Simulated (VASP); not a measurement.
A run of VASP 6.6.1 is set up as follows.

File INCAR:

```
PREC = Accurate
ENCUT = 520
EDIFF = 1E-6
ISMEAR = -1
SIGMA = 0.01
LREAL = Auto
LASPH = True
NELM = 100
ALGO = Normal
ISIF = 2
LWAVE = False
LCHARG = True
GGA = PE
LELF = True
LVHAR = True
NELECT = 298.0
NBANDS = 172
```

KPOINTS

```
Automatic mesh
0
Gamma
  1 1 1
  0.25 0.25 0.25
```

POSCAR

```
Ga16CuN16
1.0
    6.4372426901      0.0000000029      0.0000000000
   -3.2186213475      5.5748156985      0.0000000000
    0.0000000000      0.0000000000     10.4870679900
Ga N Cu
16 16 1
Direct
    0.3506925036      0.1732839972      0.2573011236
    0.1665951774      0.3351215902      0.4995743801
    0.3349539512      0.1659950051      0.7463169633
    0.1705528464      0.3439189284      0.9890292947
    0.3346388640      0.6660540224      0.2519990620
    0.1661839374      0.8344461144      0.4997185636
    0.3348581879      0.6658723938      0.7411013853
    0.1710032721      0.8294067234      0.9890675736
    0.8271933266      0.1737178447      0.2575503646
    0.6660121196      0.3346393181      0.5037854203
    0.8346676515      0.1659943177      0.7460503164
    0.6662436748      0.3342680146      0.9968299728
    0.8277571153      0.6506022381      0.2572474171
    0.6655762282      0.8342640931      0.4995337977
    0.8346760690      0.6657986308      0.7463452889
    0.6567182543      0.8301468443      0.9892799602
    0.3348473083      0.1685422705      0.4407620517
    0.1733815445      0.3409430271      0.1881087716
    0.3355235683      0.1689540088      0.9354820764
    0.1673860733      0.3317297747      0.6867695436
    0.3329502457      0.6679215585      0.4386711544
    0.1717157815      0.8295926947      0.1884773660
    0.3332157213      0.6675799331      0.9302520580
    0.1674307926      0.8333490826      0.6870068228
    0.8325436221      0.1686489666      0.4409439030
    0.6685417505      0.3326667913      0.1860275045
    0.8320442263      0.1687454717      0.9348322239
    0.6678808704      0.3329445277      0.6888086161
    0.8322597048      0.6661293809      0.4407417479
    0.6596859538      0.8274489795      0.1880040923
    0.8316307789      0.6652169884      0.9355428701
    0.6690025292      0.8333454009      0.6867345822
    0.0002516636      0.0012954464      0.1259777425
```

Potentials or basis: VASP PAW PBE potentials, release 64 (Ga_d, N, Cu).

Launch:

```sh
$ cat potpaw_PBE.64/Ga_d/POTCAR potpaw_PBE.64/N/POTCAR potpaw_PBE.64/Cu/POTCAR > POTCAR
$ mpirun -np 1 vasp_std > vasp.out
```

**Question.** What does it give for the largest force?

**Answer.** 0.088 eV/Å.

Forces on the atoms (eV/Å):
```
Ga  -0.026  0.049  0.016
Ga   0.056 -0.023 -0.002
Ga  -0.052  0.033  0.007
Ga   0.087  0.015 -0.006
Ga  -0.033  0.017  0.007
Ga   0.054 -0.025  0.004
Ga  -0.047  0.031 -0.005
Ga   0.050 -0.020 -0.012
Ga  -0.055  0.030  0.013
Ga   0.061 -0.017  0.008
Ga  -0.047  0.027 -0.025
Ga   0.040 -0.011 -0.006
Ga  -0.050 -0.006  0.016
Ga   0.059 -0.024  0.000
Ga  -0.050  0.032  0.008
Ga   0.038 -0.072 -0.017
N   -0.012 -0.008 -0.002
N   -0.072  0.030  0.020
N   -0.005 -0.031 -0.017
N    0.003  0.003  0.009
N    0.009 -0.011 -0.002
N    0.025 -0.029 -0.044
N   -0.014  0.004  0.009
N   -0.008 -0.001 -0.011
N   -0.014 -0.013 -0.008
N   -0.008  0.001  0.002
N   -0.022  0.003  0.052
N    0.002 -0.005 -0.004
N   -0.001 -0.001 -0.004
N   -0.035  0.064  0.028
N    0.024  0.010 -0.020
N   -0.004 -0.003  0.009
Cu   0.051 -0.050 -0.022
```

Caveat: the k points lie up to 0.56 Å⁻¹ apart; the cell carries a net charge on a neutralising background, which shifts energy and pressure.

Timing: the PBE single point behind this (33 atoms in its input) needed 31 min of wall time on one MPI rank of AMD EPYC 7R43 (Zen 3). The host was shared with other jobs, which can slow a run.
